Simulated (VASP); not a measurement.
The system is Se.

```
CELL_PARAMETERS angstrom
6.11901 0.00000 0.00000
-3.05950 5.29922 0.00000
0.00000 0.00000 4.30034
ATOMIC_POSITIONS crystal
Se 0.00000 0.00000 0.00000
Se 0.50000 0.00000 0.50000
Se 0.50000 0.50000 0.50000
Se 0.00000 0.50000 0.50000
Se 0.33333 0.66667 0.00000
Se 0.66667 0.33333 0.00000
```

This isn't the form of Se at room conditions, which is trigonal, of chains.

| Item | Value |
| --- | --- |
| Program | VASP 6.6.1 |
| Task | relaxation of cell and atoms |
| Functional | PBE |
| Potentials or basis | VASP PAW PBE potentials, release 64 (Se) |
| Cutoff | 500 eV |
| k mesh | 6 × 6 × 10 |
| Occupations | gaussian, width 0.1 eV |
| Spin | no spin polarisation |

At the start: pressure 0.1 GPa; volume 23.24 Å³/atom.

**Question.** Where does the relaxation end?

**Answer.** Over 20 steps the energy falls by 134.7 meV/atom and the volume is 25.54 Å³/atom (+9.9 %); space group P6/mmm (No. 191, to 0.1 Å) before and after.

The path:
```csv
step,energy change (eV),largest force (eV/Å),pressure (GPa),volume (Å³)
1,0.0000,0.0000,0.13,139.44
2,-0.0210,0.0000,0.20,139.82
3,-0.1026,0.0000,0.53,140.82
4,-0.3447,0.0000,1.40,142.25
5,-0.6794,0.0000,4.25,142.69
6,-0.6833,0.0000,4.17,142.96
7,-0.6919,0.0000,3.96,143.78
8,-0.6947,0.0000,3.58,145.39
9,-0.7056,0.0000,3.38,145.78
10,-0.7348,0.0000,2.80,146.94
11,-0.7780,0.0000,1.71,149.27
12,-0.8074,0.0000,-0.22,153.99
13,-0.8077,0.0000,-0.07,153.58
14,-0.8076,0.0000,0.00,153.41
15,-0.8077,0.0000,0.00,153.39
16,-0.8077,0.0000,0.01,153.33
17,-0.8079,0.0000,0.03,153.21
18,-0.8079,0.0000,0.07,152.97
19,-0.8079,0.0000,0.05,153.09
20,-0.8079,0.0000,0.00,153.21
```

Final structure:
```
Se
1.0
     7.08151    0.00000    0.00000
    -3.54075    6.13277    0.00000
     0.00000    0.00000    3.52781
Se
6
Direct
  0.00000 0.00000 0.00000
  0.50000 0.00000 0.50000
  0.50000 0.50000 0.50000
  0.00000 0.50000 0.50000
  0.33333 0.66667 0.00000
  0.66667 0.33333 0.00000
```

Caveat: a cell axis changed by over 15 % at a fixed basis, so the end point is rough.

The PBE cell relaxation behind this (6 atoms in its input) took 47 min (wall time) on one MPI rank of Intel Xeon 8259CL. The command was `mpirun -np 1 vasp_std > vasp.out`. The host was shared with other jobs.
